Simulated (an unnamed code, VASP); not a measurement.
Two plane-wave programs on BN

```
CELL_PARAMETERS angstrom
0.00000 1.66470 1.79000
1.79000 0.00000 1.79000
1.79000 1.66470 0.00000
ATOMIC_POSITIONS crystal
B 0.00000 0.00000 0.00000
N 0.75000 0.75000 0.75000
```

Change from the starting cell: engineering shear strain xz +0.0000, normal strain along z -0.0700.

Alike in both runs: task single point; functional LDA; k mesh 12 × 12 × 12; occupations gaussian, width 0.05 eV; no spin polarisation.

|  | VASP | unnamed code |
| --- | --- | --- |
| version | VASP 6.6.1 | unnamed code |
| potentials or method | VASP PAW LDA potentials, release 64 (B, N), cutoff 520 eV | scalar-relativistic, plane waves, PAW |
| valence electrons in the cell | 8 | 8 |

```tsv
	VASP	unnamed code	unnamed code less VASP
gap on the k mesh at the Fermi level (eV)	3.12	3.14	+0.018
least direct gap on the mesh (eV)	8.41	8.42	+0.010
pressure (GPa)	34.7	33.0	-1.62
traceless stress, the component that is largest in VASP (GPa)	29.16	29.23	+0.070
```

LDA's correlation is that of Perdew and Zunger in VASP and of Perdew and Wang (1992) in the unnamed code. Both programs put the cell under a high pressure, so it lies far from rest at this level.

Time and hardware:

- unnamed code: 4.3 s of wall time on 1 thread of an Arm Neoverse N1, started by `dft run input.yaml --threads 1 --pin off --max-ram 2048MiB --backend cpu --events-out ev --progress --plain --runs-dir out`.

Each run was timed once on a host shared with other jobs, which can slow it. A run may also have computed things that aren't shown. The unnamed code was a development build.
